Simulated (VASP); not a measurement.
A run of VASP 6.6.1 is set up as follows.

The input INCAR:

```
SYSTEM = NbAl2N3
PREC = Accurate
ENCUT = 600
EDIFF = 1E-6
ISMEAR = 0
SIGMA = 0.15
LREAL = .FALSE.
LASPH = .TRUE.
NELM = 120
ALGO = Normal
ISIF = 2
LWAVE = .FALSE.
LCHARG = .FALSE.
GGA = PE
NBANDS = 26
GGA_COMPAT = .FALSE.
```

The input KPOINTS:

```
regular mesh
0
G
  3 3 4
  0 0 0
```

The input POSCAR:

```
NbAl2N3
1.0
    5.1876300815      0.0000000000      0.0000000000
   -2.5938150408      4.4926194360      0.0000000000
    0.0000000000      0.0000000000      2.6942221617
Al Nb N
2 1 3
Direct
    0.3333333333      0.6666666667      0.5000000000
    0.6666666667      0.3333333333      0.5000000000
    0.0000000000      0.0000000000      0.5000000000
    0.5000000000      0.5000000000      0.0000000000
    0.5000000000      0.0000000000      0.0000000000
    0.0000000000      0.5000000000      0.0000000000
```

Potentials or basis: VASP PAW PBE potentials, release 64 (Al, Nb_sv, N).

Launch:

```bash
$ cat potpaw_PBE.64/Al/POTCAR potpaw_PBE.64/Nb_sv/POTCAR potpaw_PBE.64/N/POTCAR > POTCAR
$ mpirun -np 1 vasp_std > vasp.out
```

**Question.** Estimate the band gap on the k mesh.

**Answer.** Zero (band 17 reaches 10.82 eV, above the bottom of band 18 at 9.30 eV).

**Question.** Predict the pressure.

**Answer.** -0.8 GPa.

Stress tensor (GPa, compression positive):
```
-0.80  0.00  0.00
 0.00 -0.80  0.00
 0.00  0.00 -0.71
```

Caveat: the k points lie up to 0.58 Å⁻¹ apart.

Timing: the PBE single point behind this (6 atoms in its input) took 14 s of wall time on one MPI rank of Intel Xeon 6975P-C (Granite Rapids). The host was shared with other jobs, which can slow a run.
